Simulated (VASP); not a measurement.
Here is a VASP 6.6.1 calculation.

The input INCAR:

```
SYSTEM = BaH2
PREC = Accurate
ENCUT = 500
EDIFF = 1E-6
ISMEAR = -1
SIGMA = 0.1
LREAL = .FALSE.
LASPH = .TRUE.
NELM = 120
ALGO = Normal
ISIF = 2
LWAVE = .FALSE.
LCHARG = .FALSE.
GGA = PE
NBANDS = 21
GGA_COMPAT = .FALSE.
```

KPOINTS

```
Automatic mesh
0
G
  8 8 4
  0 0 0
```

POSCAR

```
BaH2
1.0
    3.5385280000      2.1682940000      0.0000000000
    3.5385280000     -2.1682940000      0.0000000000
    1.8332870000      0.0000000000     -6.9016400000
Ba H
2 4
Direct
    0.2004000000      0.7996000000      0.7500000000
    0.7996000000      0.2004000000      0.2500000000
    0.4433000000      0.1507000000      0.9546000000
    0.8493000000      0.5567000000      0.5454000000
    0.5567000000      0.8493000000      0.0454000000
    0.1507000000      0.4433000000      0.4546000000
```

Potentials or basis: VASP PAW PBE potentials, release 64 (Ba_sv, H).

The run is started by

```bash
$ cat potpaw_PBE.64/Ba_sv/POTCAR potpaw_PBE.64/H/POTCAR > POTCAR
$ mpirun -np 1 vasp_std > vasp.out
```

Predict the pressure.

1.1 GPa.

What does it give for the band gap on the k mesh?

Zero (bands 12 and 13 overlap by 0.33 eV).

Predict the largest force.

0.880 eV/Å.

Stress tensor (GPa, compression positive):
```
-1.71  0.00  5.26
 0.00  4.45  0.00
 5.26  0.00  0.57
```

Caveat: the stress differs along the axes, from -2 to 4 GPa; spin-orbit coupling is left out, which moves the levels of the heavy elements.

Time and hardware: the PBE single point behind this (6 atoms in its input) needed 2.5 min of wall time on one MPI rank of Intel Xeon 8481C. The host was shared with other jobs, which can slow a run.
